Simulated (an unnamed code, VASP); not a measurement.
**KScSe2 in VASP and in the unnamed code**

```xyz
8
Lattice="3.9527 0.0000 0.0000 0.0000 5.9648 0.0000 0.0000 0.0000 9.1897" Properties=species:S:1:pos:R:3 pbc="T T T"
K     0.0000    0.0000    8.2028
K     1.9763    2.9824    0.9869
Se    0.0000    2.9824    7.4438
Se    1.9763    0.0000    1.7459
Se    0.0000    2.9824    3.7246
Se    1.9763    0.0000    5.4651
Sc    0.0000    0.0000    3.5512
Sc    1.9763    2.9824    5.6386
```

Alike in both runs: task single point; functional r2SCAN; k mesh 6 × 4 × 2; no spin polarisation.

|  | VASP | unnamed code |
| --- | --- | --- |
| version | VASP 6.6.1 | unnamed code |
| potentials or method | VASP PAW PBE potentials, release 64 (K_sv, Se, Sc_sv) | plane waves, PAW |
| plane-wave cutoff (eV) | 520 | 500 |
| occupations | gaussian, width 0.01 eV | fixed |
| valence electrons in the cell | 64 | 104 |

|  | VASP | unnamed code | unnamed code less VASP |
| --- | --- | --- | --- |
| gap on the k mesh at the Fermi level (eV) | 1.72 | 1.71 | -0.010 |
| pressure (GPa) | -1.3 | -1.5 | -0.15 |
| rms of the force components (eV/Å) | 0.053 | 0.062 | +0.0095 |

VASP's potentials were made for PBE, not for r2SCAN. VASP's potentials hold 64 valence electrons a cell and the unnamed code's 104, so a difference there can come from the potentials and not from the codes.

Cost of the runs:

- unnamed code: 22 s of wall time on 2 threads of an Arm Neoverse V2, started by `dft run input.yaml --threads 2 --pin off --max-ram 3686MiB --backend cpu --events-out ev --progress --plain --runs-dir out`.

Each time is that of a single run on a shared host, so it is rough. A time includes anything else that the run computed. The unnamed code was a development build.
